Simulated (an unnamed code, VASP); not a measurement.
**Be: VASP beside the unnamed code**

File INCAR:

```
SYSTEM = Be
  PREC = Accurate
  ENCUT = 520
  EDIFF = 1E-7
  ISMEAR = -1
  SIGMA = 0.1
  LREAL = .FALSE.
  LASPH = .TRUE.
  NELM = 60
  ALGO = Normal
  ISIF = 2
  LWAVE = .FALSE.
  LCHARG = .TRUE.
  GGA = CA
  LELF = .TRUE.
  LVHAR = .TRUE.
  NBANDS = 9
```

Contents of KPOINTS:

```
regular mesh
0
G
  30 30 15
  0 0 0
```

The input POSCAR:

```
Be
1.0
   -1.5580168146      1.2774028653      1.1399109734
    1.2774028653     -1.5580168146      1.1399109734
    2.8197806214      2.8197806214     -1.6538559356
Be
2
Direct
    0.9583948535      0.0416051465      0.0000000000
    0.7916051465      0.2083948535      0.5000000000
```

Input for the unnamed code:

```yaml
crystal:
  lattice:
    - [-1.5580168146, 1.2774028653, 1.1399109734]
    - [1.2774028653, -1.5580168146, 1.1399109734]
    - [2.8197806214, 2.8197806214, -1.6538559356]
  atoms:
    - { symbol: Be, position: [0.9583948535, 0.0416051465, 0.0] }
    - { symbol: Be, position: [0.7916051465, 0.2083948535, 0.5] }
hamiltonian:
  xc: lda
  pseudopotentials:
    kind: paw
    paw:
      Be: "pseudopotentials/Be.paw"
basis:
  ecutwfc: 420
  fft_grid_basis: typed
kpoints:
  mp_grid: { grid: [30, 30, 15], shift: [0, 0, 0] }
magnetization:
  spin_polarized: false
scf:
  occupations: { method: fermi_dirac, width: 0.1 }
output:
  stress: true
```

Alike in both runs: task single point; functional LDA; k mesh 30 × 30 × 15; occupations fermi-dirac, width 0.1 eV; no spin polarisation.

|  | VASP | unnamed code |
| --- | --- | --- |
| version | VASP 6.6.1 | unnamed code |
| potentials or method | VASP PAW LDA potentials, release 64 (Be), cutoff 520 eV | plane waves (420 eV) with PAW, scalar-relativistic |
| valence electrons in the cell | 4 | 4 |

The unnamed code gave:

```
pressure (GPa)                                                : -12.4
traceless stress, the component that is largest in VASP (GPa) : -0.58
```

Problem. Estimate VASP's values.

Solution. Pressure (GPa): -12.0; traceless stress, the component that is largest in VASP (GPa): -0.58.

LDA's correlation is that of Perdew and Zunger in VASP and of Perdew and Wang (1992) in the unnamed code.
